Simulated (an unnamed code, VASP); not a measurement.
Given: the input of a run of VASP 6.6.1 on Li2O.

INCAR

```
ALGO = Normal ; EDIFF = 1E-6
ENCUT = 750 ; GGA = PS
GGA_COMPAT = F ; ISIF = 2
ISMEAR = -1 ; LASPH = T
LCHARG = F ; LREAL = F
LWAVE = F ; NBANDS = 13
NELM = 120 ; PREC = Accurate
SIGMA = 0.05
```

File KPOINTS:

```
k-points
0
Gamma
  10 10 10
```

POSCAR

```
Li2O
1.0
    0.0000000000      2.2954065487      2.2954065487
    2.2954065487      0.0000000000      2.2954065487
    2.2954065487      2.2954065487      0.0000000000
O Li
1 2
Direct
    0.0000000000      0.0000000000      0.0000000000
    0.2500000000      0.2500000000      0.2500000000
    0.7500000000      0.7500000000      0.7500000000
```

Potentials or basis: VASP PAW PBE potentials, release 64 (O, Li_sv).

Run with:

```sh
$ cat potpaw_PBE.64/O/POTCAR potpaw_PBE.64/Li_sv/POTCAR > POTCAR
$ mpirun -np 1 vasp_std > vasp.out
```

Translate it to the unnamed code. Potentials there: unnamed-code PAW.

As run (the cutoff follows the program's own potentials):

input.yaml

```yaml
crystal:
  lattice:
    - [0.0, 2.2954065487, 2.2954065487]
    - [2.2954065487, 0.0, 2.2954065487]
    - [2.2954065487, 2.2954065487, 0.0]
  atoms:
    - { symbol: O, position: [0.0, 0.0, 0.0] }
    - { symbol: Li, position: [0.25, 0.25, 0.25] }
    - { symbol: Li, position: [0.75, 0.75, 0.75] }
hamiltonian:
  xc: pbesol
  pseudopotentials: { kind: paw }
kpoints:
  mp_grid: { grid: [10, 10, 10] }
scf:
  occupations: { method: fermi_dirac, width: 0.05 }
output:
  forces: true
  stress: true
  eigenvalues: true
```

Potentials or basis: unnamed-code PAW.

Launch:

```bash
$ dft run input.yaml --threads 1 --pin off --max-ram 3584MiB --backend cpu --events-out ev --progress --plain --runs-dir out
```

Both were run:

|  | VASP | unnamed code | unnamed code less VASP |
| --- | --- | --- | --- |
| gap on the k mesh at the Fermi level (eV) | 4.86 | 4.87 | +0.008 |
| least direct gap on the mesh (eV) | 5.29 | 5.29 | -0.002 |
| pressure (GPa) | -0.5 | -0.6 | -0.10 |

VASP's potentials were made for PBE, not for PBEsol.

How long it took:

- unnamed code: 0.47 s of wall time on 2 threads of an Arm Neoverse V2, started by `dft run input.yaml --threads 2 --pin off --max-ram 5632MiB --backend cpu --events-out ev --progress --plain --runs-dir out`.

Each time is that of a single run on a shared host, so it is rough. A time includes anything else that the run computed. The unnamed code was a development build. These times show the scale of the cost.
